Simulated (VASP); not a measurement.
## Mg: single point with PBEsol

Mg, a slab with vacuum:

```
Mg
1.0
     3.14066    0.00000    0.00000
    -1.57033    2.71989    0.00000
     0.00000    0.00000   25.47206
Mg
3
Direct
  0.66667 0.33333 0.27481
  0.33333 0.66667 0.37467
  0.66667 0.33333 0.47331
```

```json
{
  "Program": "VASP 6.6.1",
  "Task": "single point",
  "Functional": "PBEsol",
  "Potentials or basis": "VASP PAW PBE potentials, release 64 (Mg)",
  "Cutoff": "520 eV",
  "k mesh": "12 × 12 × 1",
  "Occupations": "methfessel-paxton, width 0.1 eV",
  "Spin": "no spin polarisation"
}
```

```
Largest force          : 0.153 eV/Å
Band gap on the k mesh : zero (bands 3 and 4 overlap by 1.29 eV)
```

Forces on the atoms (eV/Å):
```
Mg   0.000  0.000 -0.102
Mg   0.000  0.000 -0.050
Mg   0.000  0.000  0.153
```

Levels at points of the mesh, in eV from the Fermi level:
| k point | band 1 | band 2 | band 3 | band 4 | band 5 | band 6 |
| --- | --- | --- | --- | --- | --- | --- |
| (0.00, 0.00, 0.00) | -6.64 | -5.27 | -3.10 | -0.89 | 1.75 | 3.26 |
| (0.50, 0.00, 0.00) | -1.78 | -1.64 | -0.70 | 0.02 | 1.69 | 2.02 |

Wall time 77 s on 1 thread of Intel Xeon 8481C (shared host), peak memory 0.32 GiB.

Caveat: the PAW data sets were made with another functional, which shifts forces and pressure a little.
